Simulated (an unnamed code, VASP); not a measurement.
# Two plane-wave programs on NaC3

```
CELL_PARAMETERS angstrom
4.37573 0.00000 0.00000
-2.18787 3.78950 0.00000
0.00000 0.00000 4.96048
ATOMIC_POSITIONS crystal
Na 0.33333 0.66667 0.50000
Na 0.66667 0.33333 0.50000
C 0.00000 0.66690 0.00000
C 0.66690 0.00000 0.00000
C 0.33310 0.33310 0.00000
C 0.66690 0.66690 0.00000
C 0.33310 0.00000 0.00000
C 0.00000 0.33310 0.00000
```

Alike in both runs: functional PBE; k mesh 6 × 6 × 6; occupations gaussian, width 0.1 eV; no spin polarisation.

The unnamed code relaxed the structure, and its values are those at the end. VASP's run is a single point on that final structure, the one shown.

```csv
,VASP,unnamed code
version,VASP 6.6.1,unnamed code
potentials or method,"VASP PAW PBE potentials, release 64 (Na_sv, C)","scalar-relativistic, plane waves, PAW"
plane-wave cutoff (eV),1130,420
valence electrons in the cell,42,42
```

```csv
,VASP,unnamed code,unnamed code less VASP
gap on the k mesh at the Fermi level (eV),none,none,-
pressure (GPa),-0.1,0.1,+0.12
rms of the force components (eV/Å),0.009,0.010,+0.0012
```

A gap of «none» marks a metal or a gap that the smearing closes.

How long it took:

- unnamed code: 57 s of wall time on 1 thread of an Arm Neoverse V2, started by `dft run input.yaml --threads 1 --pin off --max-ram 2048MiB --backend cpu --events-out ev --progress --plain --runs-dir out`.

Each run was timed once on a host shared with other jobs, which can slow it. The unnamed code's time covers its whole relaxation, of 20 steps. The unnamed code was a development build.
